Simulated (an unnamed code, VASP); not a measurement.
This is a calculation of TiSe2 for VASP 6.6.1.

File INCAR:

```
SYSTEM = TiSe2
AGGAC    = 1.0          
AGGAX    = 1.0          
ALDAC    = 0.0          
ALDAX    = 1.0          
ALGO     = Normal         ! electronic algorithm
EDIFF    = 1E-6           ! SCF threshold, eV
ENCUT    = 500            ! plane-wave cutoff, eV
GGA      = B5             ! functional
GGA_COMPAT= .FALSE.      
ISIF     = 2              ! what is computed and relaxed
ISMEAR   = -1             ! smearing method
LASPH    = .TRUE.         ! aspherical terms in the spheres
LCHARG   = .TRUE.         ! write CHGCAR
LELF     = .TRUE.         ! ELF
LREAL    = .FALSE.        ! projectors in reciprocal space
LVHAR    = .TRUE.       
LWAVE    = .FALSE.        ! write WAVECAR
NBANDS   = 19             ! bands
NELM     = 120            ! most SCF steps
PREC     = Accurate       ! precision mode
SIGMA    = 0.05           ! smearing width, eV
```

Contents of KPOINTS:

```
k-points
0
G
  9 9 5
  0 0 0
```

The input POSCAR:

```
TiSe2
1.0
    3.6053509401      0.0000000000      0.0000000000
   -1.8026754700      3.1223255037      0.0000000000
    0.0000000000      0.0000000000      6.1217553858
Se Ti
2 1
Direct
    0.6666666667      0.3333333333      0.7448000000
    0.3333333333      0.6666666667      0.2552000000
    0.0000000000      0.0000000000      0.0000000000
```

Potentials or basis: VASP PAW PBE potentials, release 64 (Se, Ti_sv).

The run is started by

```bash
$ cat potpaw_PBE.64/Se/POTCAR potpaw_PBE.64/Ti_sv/POTCAR > POTCAR
$ mpirun -np 1 vasp_std > vasp.out
```

**Question.** Translate it to the unnamed code. Potentials there: unnamed-code PAW.

**Answer.** As run (the cutoff follows the program's own potentials):

input.yaml

```yaml
crystal:
  lattice:
    - [3.6053509401, 0.0, 0.0]
    - [-1.80267547, 3.1223255037, 0.0]
    - [0.0, 0.0, 6.1217553858]
  atoms:
    - { symbol: Se, position: [0.6666666667, 0.3333333333, 0.7448] }
    - { symbol: Se, position: [0.3333333333, 0.6666666667, 0.2552] }
    - { symbol: Ti, position: [0.0, 0.0, 0.0] }
hamiltonian:
  xc: blyp
  pseudopotentials: { kind: paw }
kpoints:
  mp_grid: { grid: [9, 9, 5] }
scf:
  occupations: { method: fermi_dirac, width: 0.05 }
output:
  forces: true
  stress: true
  eigenvalues: true
```

Potentials or basis: unnamed-code PAW.

The run is started by

```bash
$ dft run input.yaml --threads 2 --pin off --max-ram 5120MiB --backend cpu --events-out ev --progress --plain --runs-dir out
```

Both were run:

|  | VASP | unnamed code | unnamed code less VASP |
| --- | --- | --- | --- |
| gap on the k mesh at the Fermi level (eV) | none | none | - |
| pressure (GPa) | 1.2 | 1.0 | -0.24 |
| traceless stress, the component that is largest in VASP (GPa) | -0.21 | -0.22 | -0.012 |
| rms of the force components (eV/Å) | 0.155 | 0.172 | +0.0169 |

VASP's potentials were made for PBE, not for BLYP. Atom by atom the forces differ by 0.017 eV/Å (rms over components). A gap of «none» marks a metal or a gap that the smearing closes. VASP's potentials hold 24 valence electrons a cell and the unnamed code's 44, so a difference there can come from the potentials and not from the codes.

Time and hardware:

- unnamed code: 2.2 s of wall time on 2 threads of an Arm Neoverse V2, started by `dft run input.yaml --threads 2 --pin off --max-ram 5120MiB --backend cpu --events-out ev --progress --plain --runs-dir out`.

Each run was timed once on a host shared with other jobs, which can slow it. A run may also have computed things that aren't shown. The unnamed code was a development build.
